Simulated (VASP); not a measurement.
# MnO2 (P4_2/mnm) in VASP: notebook

The runs below take MnO2 through single point, with PBE.

Everything below comes from runs of VASP 6.6.1. Logs are shortened: lines on timing, memory, paths and dates and some standing lists are left out, and cuts for length are marked.

### Step 1. The cell of the first run

It takes space group P4_2/mnm (No. 136, tetragonal). The conventional cell has a = 4.398 Å, b = 4.398 Å, c = 2.873 Å, α = 90.00°, β = 90.00°, γ = 90.00°. Mn (site symmetry mmm) has 6 O at 1.88 to 1.90 Å within 2.5 Å. O (site symmetry m2m) has 3 Mn at 1.88 to 1.90 Å and 1 O at 2.42 Å within 2.5 Å.

### Step 2. Single point, PBE

File INCAR:

```
PREC     = Accurate       # precision mode
ENCUT    = 520            # plane-wave cutoff, eV
EDIFF    = 1E-6           # SCF threshold, eV
ISMEAR   = -1             # smearing method
SIGMA    = 0.02           # smearing width, eV
LREAL    = False          # projectors in reciprocal space
LASPH    = True           # aspherical terms in the spheres
NELM     = 60             # most SCF steps
ALGO     = Normal         # electronic algorithm
ISIF     = 2              # what is computed and relaxed
LWAVE    = False          # write WAVECAR
LCHARG   = False          # write CHGCAR
GGA      = PE             # functional
NBANDS   = 34             # bands
```

File KPOINTS:

```
Automatic mesh
0
Gamma
  5 5 7
```

File POSCAR:

```
MnO2
1.0
    4.3983000000      0.0000000000      0.0000000000
    0.0000000000      4.3983000000      0.0000000000
    0.0000000000      0.0000000000      2.8730000000
Mn O
2 4
Direct
    0.0000000000      0.0000000000      0.0000000000
    0.5000000000      0.5000000000      0.5000000000
    0.3051500000      0.3051500000      0.0000000000
    0.1948500000      0.8051500000      0.5000000000
    0.6948500000      0.6948500000      0.0000000000
    0.8051500000      0.1948500000      0.5000000000
```

Potentials or basis: VASP PAW PBE potentials, release 64 (Mn_pv, O).

Command:

```console
$ cat potpaw_PBE.64/Mn_pv/POTCAR potpaw_PBE.64/O/POTCAR > POTCAR
$ mpirun -np 1 vasp_std > vasp.out
```

OUTCAR:

```text
PREC = Accurate
   ENCUT = 520
   EDIFF = 1E-6
   ISMEAR = -1
   LREAL = False
   LASPH = True
   NELM = 60
   ISIF = 2
   GGA = PE

 ion  position               nearest neighbor table
   1  0.000  0.000  0.000-   4 1.88   6 1.88   4 1.88   6 1.88   5 1.90   3 1.90
   2  0.500  0.500  0.500-   3 1.88   5 1.88   3 1.88   5 1.88   4 1.90   6 1.90
   3  0.305  0.305  0.000-   2 1.88   2 1.88   1 1.90
   4  0.195  0.805  0.500-   1 1.88   1 1.88   2 1.90
   5  0.695  0.695  0.000-   2 1.88   2 1.88   1 1.90
   6  0.805  0.195  0.500-   1 1.88   1 1.88   2 1.90

  LATTYP: Found a simple tetragonal cell.
 ALAT       =     4.3983000000
 C/A-ratio  =     0.6532069209

  Lattice vectors:

 A1 = (   4.3983000000,   0.0000000000,   0.0000000000)
 A2 = (   0.0000000000,   4.3983000000,   0.0000000000)
 A3 = (   0.0000000000,   0.0000000000,   2.8730000000)

Analysis of symmetry for initial positions (statically):
=====================================================================
 Subroutine PRICEL returns:
 Original cell was already a primitive cell.

 Routine SETGRP: Setting up the symmetry group for a
 simple tetragonal supercell.

 Subroutine GETGRP returns: Found 16 space group operations
 (whereof  8 operations were pure point group operations)
 out of a pool of 16 trial point group operations.

The static configuration has the point symmetry D_2h.
 The point group associated with its full space group is D_4h.

Analysis of symmetry for dynamics (positions and initial velocities):
=====================================================================
 Subroutine PRICEL returns:
 Original cell was already a primitive cell.

 Routine SETGRP: Setting up the symmetry group for a
 simple tetragonal supercell.

 Subroutine GETGRP returns: Found 16 space group operations
 (whereof  8 operations were pure point group operations)
 out of a pool of 16 trial point group operations.

The dynamic configuration has the point symmetry D_2h.
 The point group associated with its full space group is D_4h.

 Subroutine INISYM returns: Found 16 space group operations
 (whereof  8 operations are pure point group operations),
 and found     1 'primitive' translations

----------------------------------------------------------------------------------------

                                     Primitive cell

  volume of cell :      55.5783

  direct lattice vectors                    reciprocal lattice vectors
     4.398300000  0.000000000  0.000000000     0.227360571  0.000000000  0.000000000
     0.000000000  4.398300000  0.000000000     0.000000000  0.227360571  0.000000000
     0.000000000  0.000000000  2.873000000     0.000000000  0.000000000  0.348068221

  length of vectors
     4.398300000  4.398300000  2.873000000     0.227360571  0.227360571  0.348068221

  position of ions in fractional coordinates (direct lattice)
     0.000000000  0.000000000  0.000000000
     0.500000000  0.500000000  0.500000000
     0.305150000  0.305150000  0.000000000
     0.194850000  0.805150000  0.500000000
     0.694850000  0.694850000  0.000000000
     0.805150000  0.194850000  0.500000000

  ion indices of the primitive-cell ions
   primitive index   ion index
                 1           1
                 2           2
                 3           3
                 4           4
                 5           5
                 6           6

----------------------------------------------------------------------------------------

 KPOINTS: Automatic mesh

Automatic generation of k-mesh.
 Grid dimensions read from file:
 generate k-points for:    5    5    7

 Generating k-lattice:

  Cartesian coordinates                     Fractional coordinates (reciprocal lattice)
     0.045472114  0.000000000  0.000000000     0.200000000  0.000000000  0.000000000
     0.000000000  0.045472114  0.000000000     0.000000000  0.200000000  0.000000000
     0.000000000  0.000000000  0.049724032     0.000000000  0.000000000  0.142857143

  Length of vectors
     0.045472114  0.045472114  0.049724032

  Shift w.r.t. Gamma in fractional coordinates (k-lattice)
     0.000000000  0.000000000  0.000000000

 Subroutine IBZKPT returns following result:
 ===========================================

 Found     24 irreducible k-points:

 Following reciprocal coordinates:
            Coordinates               Weight
  0.000000  0.000000  0.000000      1.000000
  0.200000  0.000000  0.000000      4.000000
  0.400000  0.000000  0.000000      4.000000
  0.200000  0.200000  0.000000      4.000000
  0.400000  0.200000  0.000000      8.000000
  0.400000  0.400000  0.000000      4.000000
[... 16 lines left out ...]
  0.400000  0.200000  0.428571     16.000000
  0.400000  0.400000  0.428571      8.000000
   k-points           NKPTS =     24   k-points in BZ     NKDIM =     24   number of bands    NBANDS=     34
   number of dos      NEDOS =    301   number of ions     NIONS =      6
   total plane-waves  NPLWV =  31104
   dimension x,y,z NGX =    36 NGY =   36 NGZ =   24
   dimension x,y,z NGXF=    72 NGYF=   72 NGZF=   48
   ions per type =               2   4
   NGX,Y,Z   is equivalent  to a cutoff of  13.61, 13.61, 13.89 a.u.
   NGXF,Y,Z  is equivalent  to a cutoff of  27.21, 27.21, 27.78 a.u.
 SYSTEM =  unknown system
   PREC   = accura    normal or accurate (medium, high low for compatibility)
   ISTART =      0    job   : 0-new  1-cont  2-samecut
   ICHARG =      2    charge: 1-file 2-atom 10-const
   ISPIN  =      1    spin polarized calculation?
   LNONCOLLINEAR =      F non collinear calculations
   LSORBIT =      F    spin-orbit coupling
   LASPH  =      T    aspherical Exc in radial PAW
   ENCUT  =  520.0 eV  38.22 Ry    6.18 a.u.   8.18  8.18  5.34*2*pi/ulx,y,z
   NELM   =     60;   NELMIN=  2; NELMDL= -5     # of ELM steps
   EDIFF  = 0.1E-05   stopping-criterion for ELM
   LREAL  =      F    real-space projection
   EDIFFG = 0.1E-04   stopping-criterion for IOM
   NSW    =      0    number of steps for IOM
   IBRION =     -1    ionic relax: 0-MD 1-quasi-New 2-CG
   NFREE  =      0    steps in history (QN), initial steepest desc. (CG)
   ISIF   =      2    stress and relaxation
   ISYM   =      2    0-nonsym 1-usesym 2-fastsym
   POTIM  = 0.5000    time-step for ionic-motion
   TEBEG  =    0.0;   TEEND  =   0.0 temperature during run
   PSTRESS=    0.0 pullay stress
   NELECT =      50.0000    total number of electrons
   NUPDOWN=      -1.0000    fix difference up-down
   EMIN   =  10.00;   EMAX   =-10.00  energy-range for DOS
   EFERMI =   0.00;   METHOD = LEGACY
   ISMEAR =    -1;   SIGMA  =   0.02  broadening in eV -4-tet -1-fermi 0-gaus
   EFERMI_NEDOS =   21; number of points for ismear=-14 and -15
   IALGO  =     38    algorithm
   IMIX   =      4    mixing-type and parameters
     AMIX     =   0.40;   BMIX     =  1.00
     AMIX_MAG =   1.60;   BMIX_MAG =  1.00
  volume/ion in A,a.u.               =       9.26        62.51
  Fermi-wavevector in a.u.,A,eV,Ry     =   1.580386  2.986496 33.982164  2.497619
  Thomas-Fermi vector in A             =   2.680621
   LORBIT       =      0    0 simple, 1 ext, 2 COOP (PROOUT), +10 PAW based schemes
   GGA     = PE    functional components
[... 5 lines left out ...]
 non-spin polarized calculation
  energy-cutoff  :      520.00
  volume of cell :       55.58
 maximum number of plane-waves:      1510
 NGX is ok and might be reduce to    36
   NGX = 17   NGY = 17   NGZ = 11

 number of electron      49.9999968 magnetization

 Free energy of the ion-electron system (eV)
  ---------------------------------------------------
  ext. energy  EPLUGINS =         0.00000000
  ---------------------------------------------------
  free energy    TOTEN  =       -46.40476128 eV

  energy without entropy =      -46.39027138  energy(sigma->0) =      -46.39751633

 E-fermi :   5.3499     XC(G=0): -12.0469

 val. band max:        5.3495730980   @ k =   0.4000   0.0000   0.0000
 cond. band min:       5.3525218454   @ k =   0.4000   0.2000   0.4286
 fundamental gap:      0.0029487474
 Fermi energy:         5.3499352530

 k-point     1 :       0.0000    0.0000    0.0000
  band No.  band energies     occupation
      1     -43.5616      2.00000
      2     -43.5616      2.00000
      3     -43.4135      2.00000
      4     -43.4135      2.00000
      5     -43.3215      2.00000
      6     -43.3125      2.00000
[... 26 lines left out ...]
     33      13.1655      0.00000
     34      16.6333      0.00000

 k-point     2 :       0.2000    0.0000    0.0000
  band No.  band energies     occupation
      1     -43.5612      2.00000
      2     -43.5612      2.00000
      3     -43.4142      2.00000
      4     -43.4141      2.00000
      5     -43.3206      2.00000
      6     -43.3134      2.00000
[... 26 lines left out ...]
     33      13.6878      0.00000
     34      16.5907      0.00000

 k-point     3 :       0.4000    0.0000    0.0000
  band No.  band energies     occupation
      1     -43.5604      2.00000
      2     -43.5604      2.00000
      3     -43.4151      2.00000
      4     -43.4151      2.00000
      5     -43.3184      2.00000
      6     -43.3156      2.00000
[... 26 lines left out ...]
     33      14.8769      0.00000
     34      16.0446      0.00000
[... 704 lines left out ...]
 k-point    23 :       0.4000    0.2000    0.4286
  band No.  band energies     occupation
      1     -43.5530      2.00000
      2     -43.5525      2.00000
      3     -43.4315      2.00000
      4     -43.4303      2.00000
      5     -43.3963      2.00000
      6     -43.3959      2.00000
[... 26 lines left out ...]
     33      17.1987      0.00000
     34      17.8701      0.00000

 k-point    24 :       0.4000    0.4000    0.4286
  band No.  band energies     occupation
      1     -43.5526      2.00000
      2     -43.5523      2.00000
      3     -43.4312      2.00000
      4     -43.4306      2.00000
      5     -43.3967      2.00000
      6     -43.3964      2.00000
[... 26 lines left out ...]
     33      17.0441      0.00000
     34      17.3726      0.00000

------------------------ aborting loop because EDIFF is reached ----------------------------------------

  FORCE on cell =-STRESS in cart. coord.  units (eV):
  Direction    XX          YY          ZZ          XY          YZ          ZX
  --------------------------------------------------------------------------------------
  -------------------------------------------------------------------------------------
  Total       -1.1366007     -1.1366007     -3.3697733     -0.0000000      0.0000000      0.0000000
  in kB      -32.7652271    -32.7652271    -97.1417544     -0.0000000      0.0000000      0.0000000
  external PRESSURE =     -54.2240695 kB  Pullay stress =       0.0000000 kB

 VOLUME and BASIS-vectors are now :
 -----------------------------------------------------------------------------
  energy-cutoff  :      520.00
  volume of cell :       55.58
      direct lattice vectors                 reciprocal lattice vectors
     4.398300000  0.000000000  0.000000000     0.227360571  0.000000000  0.000000000
     0.000000000  4.398300000  0.000000000     0.000000000  0.227360571  0.000000000
     0.000000000  0.000000000  2.873000000     0.000000000  0.000000000  0.348068221

 POSITION                                       TOTAL-FORCE (eV/Angst)
 -----------------------------------------------------------------------------------
      0.00000      0.00000      0.00000        -0.000000     -0.000000      0.000000
      2.19915      2.19915      1.43650        -0.000000     -0.000000      0.000000
      1.34214      1.34214      0.00000        -0.239554     -0.239554     -0.000000
      0.85701      3.54129      1.43650         0.239554     -0.239554     -0.000000
      3.05616      3.05616      0.00000         0.239554      0.239554      0.000000
      3.54129      0.85701      1.43650        -0.239554      0.239554      0.000000
 -----------------------------------------------------------------------------------
    total drift:                                0.000000      0.000000      0.000000

  FREE ENERGIE OF THE ION-ELECTRON SYSTEM (eV)
  ---------------------------------------------------
  free  energy   TOTEN  =       -46.4047612778 eV

  energy  without entropy=      -46.3902713806  energy(sigma->0) =      -46.39751633
```

Run time: 37 s. Hardware: 1 thread of Intel Xeon 6975P-C, shared host; peak memory 0.19 GiB.

Results:

| Quantity | Value |
| --- | --- |
| Free energy | -46.4048 eV |
| Pressure | -5.4 GPa |
| Largest force | 0.339 eV/Å |
| Band gap on the k mesh | zero (band 25 reaches 5.54 eV, above the bottom of band 26 at 4.80 eV) |

Forces on the atoms (eV/Å):
```
Mn   0.000  0.000  0.000
Mn   0.000  0.000  0.000
O   -0.240 -0.240  0.000
O    0.240 -0.240  0.000
O    0.240  0.240  0.000
O   -0.240  0.240  0.000
```

Caveat: the run has no spin polarisation; semilocal functionals often make such compounds metallic where correlation or magnetic order opens a gap, which also shifts bond lengths.

### Step 3. Single point, PBE

File INCAR:

```
SYSTEM = MnO2
PREC     = Accurate       ! precision mode
ENCUT    = 520            ! plane-wave cutoff, eV
EDIFF    = 1E-7           ! SCF threshold, eV
ISMEAR   = -1             ! smearing method
SIGMA    = 0.01           ! smearing width, eV
LREAL    = .FALSE.        ! projectors in reciprocal space
LASPH    = .TRUE.         ! aspherical terms in the spheres
NELM     = 100            ! most SCF steps
ALGO     = Normal         ! electronic algorithm
ISIF     = 2              ! what is computed and relaxed
LWAVE    = .FALSE.        ! write WAVECAR
LCHARG   = .FALSE.        ! write CHGCAR
GGA      = PE             ! functional
NBANDS   = 34             ! bands
```

File KPOINTS:

```
Automatic mesh
0
G
  5 5 7
  0 0 0
```

POSCAR is that of step 2.

Potentials or basis: VASP PAW PBE potentials, release 64 (Mn_pv, O).

Command:

```console
$ cat potpaw_PBE.64/Mn_pv/POTCAR potpaw_PBE.64/O/POTCAR > POTCAR
$ mpirun -np 1 vasp_std > vasp.out
```

It took 39 s on 1 thread of Intel Xeon 6975P-C, shared host; peak memory 0.19 GiB.

Results (log left out):

```
Free energy            : -46.3990 eV
Pressure               : -5.4 GPa
Largest force          : 0.341 eV/Å
Band gap on the k mesh : zero (band 25 reaches 5.54 eV, above the bottom of band 26 at 4.79 eV)
```

Forces on the atoms (eV/Å):
```
Mn   0.000  0.000  0.000
Mn   0.000  0.000  0.000
O   -0.241 -0.241  0.000
O    0.241 -0.241  0.000
O    0.241  0.241  0.000
O   -0.241  0.241  0.000
```

Stress tensor (GPa, compression positive):
```
-3.11  0.00  0.00
 0.00 -3.11  0.00
 0.00  0.00 -9.95
```

Levels at points of the mesh, in eV from the Fermi level:
```
           k point  band 22  band 23  band 24  band 25  band 26  band 27  band 28  band 29
(0.00, 0.00, 0.00)    -1.17    -0.96    -0.63    -0.63    -0.55    -0.46     1.06     1.35
```

Caveat: the run has no spin polarisation; semilocal functionals often make such compounds metallic where correlation or magnetic order opens a gap, which also shifts bond lengths.

### Step 4. Single point, PBE

File INCAR:

```
SYSTEM = MnO2
  ALGO = Normal
  EDIFF = 1E-6
  ENCUT = 520
  GGA = PE
  ISIF = 2
  ISMEAR = 0
  LASPH = .True.
  LCHARG = .True.
  LELF = .True.
  LREAL = .False.
  LVHAR = .True.
  LWAVE = .False.
  NBANDS = 34
  NELM = 80
  PREC = Accurate
  SIGMA = 0.3
```

File KPOINTS:

```
k-points
0
Gamma
  5 5 7
  0 0 0
```

POSCAR is that of step 3.

Command:

```console
$ cat potpaw_PBE.64/Mn_pv/POTCAR potpaw_PBE.64/O/POTCAR > POTCAR
$ mpirun -np 1 vasp_std > vasp.out
```

Run time: 35 s. Hardware: 1 thread of Intel Xeon 6975P-C, shared host; peak memory 0.19 GiB.

It converged, with:

```
Free energy            : -46.6001 eV
Pressure               : -4.7 GPa
Largest force          : 0.282 eV/Å
Band gap on the k mesh : zero (band 25 reaches 5.54 eV, above the bottom of band 26 at 4.79 eV)
```

Forces in eV/Å, atoms in the order of the input:
```
Mn   0.000  0.000  0.000
Mn   0.000  0.000  0.000
O   -0.199 -0.199  0.000
O    0.199 -0.199  0.000
O    0.199  0.199  0.000
O   -0.199  0.199  0.000
```

Stress tensor (GPa, compression positive):
```
-2.91  0.00  0.00
 0.00 -2.91  0.00
 0.00  0.00 -8.39
```

Levels at points of the mesh, in eV from the Fermi level:
```csv
k point,band 21,band 22,band 23,band 24,band 25,band 26,band 27,band 28,band 29,band 30
"(0.00, 0.00, 0.00)",-1.38,-1.21,-1.00,-0.68,-0.68,-0.60,-0.49,1.02,1.31,3.60
```

Caveat: the run has no spin polarisation; semilocal functionals often make such compounds metallic where correlation or magnetic order opens a gap, which also shifts bond lengths. With open d or f shells a metallic result of PBE can be an artefact of self-interaction; +U or a hybrid may open a gap.

### Step 5. The runs side by side

| smearing | gap on the mesh (eV) | pressure (GPa) | largest force (eV/Å) |
| --- | --- | --- | --- |
| fermi-dirac 0.02 eV | none | -5.4 | 0.34 |
| fermi-dirac 0.01 eV | none | -5.4 | 0.34 |
| gaussian 0.3 eV | none | -4.7 | 0.28 |

Alike in all rows: task single point; level PBE; potentials or basis VASP PAW PBE potentials, release 64 (Mn_pv, O); no spin polarisation; cell as given; k mesh 5 × 5 × 7; cutoff (eV) 520.

Every run on the cell as given and a fine mesh finds a metal.

Caveats: the run has no spin polarisation; semilocal functionals often make such compounds metallic where correlation or magnetic order opens a gap, which also shifts bond lengths.

Absolute energies hang on the potentials; compare differences alone.
